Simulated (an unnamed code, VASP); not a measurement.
One calculation of Si2Ge3, two programs

```xyz
10
Lattice="3.6913 0.0000 0.0000 -1.8456 3.1967 0.0000 0.0000 0.0000 16.3382" Properties=species:S:1:pos:R:3 pbc="T T T"
Si    0.0000    2.1312   10.4179
Si    1.8456    1.0656    5.7402
Si    1.8456    1.0656    9.1782
Si    1.8456    1.0656   15.5316
Ge    0.0000    2.1312    0.6700
Ge    0.0000    2.1312    4.2437
Ge    0.0000    2.1312    7.2482
Ge    0.0000    2.1312   14.0752
Ge    1.8456    1.0656    2.5553
Ge    1.8456    1.0656   12.0308
```

Alike in both runs: functional PBE; k mesh 12 × 12 × 2; occupations gaussian, width 0.1 eV; no spin polarisation.

The unnamed code relaxed the structure, and its values are those at the end. VASP's run is a single point on that final structure, the one shown.

```csv
,VASP,unnamed code
version,VASP 6.6.1,unnamed code
potentials or method,"VASP PAW PBE potentials, release 64 (Si, Ge_d)","scalar-relativistic, plane waves, PAW"
plane-wave cutoff (eV),520,420
valence electrons in the cell,100,100
```

```csv
,VASP,unnamed code,unnamed code less VASP
gap on the k mesh at the Fermi level (eV),none,none,-
pressure (GPa),0.0,0.0,+0.02
rms of the force components (eV/Å),0.004,0.003,-0.0016
```

A gap of «none» marks a metal or a gap that the smearing closes.

How long it took:

|  | unnamed code | VASP |
| --- | --- | --- |
| wall time | 18 min | not given |
| run on | 1 thread | 1 core |
| processor | Arm Neoverse V1 | Intel Xeon 6975P-C (Granite Rapids) |
| launch command | `dft run input.yaml --threads 1 --pin off --max-ram 2560MiB --backend cpu --events-out ev --progress --plain --runs-dir out` | `mpirun -np 1 vasp_std > vasp.out` |

Each run was timed once on a shared host, so it is rough. The unnamed code's time covers its whole relaxation, of 20 steps. The unnamed code was a development build.
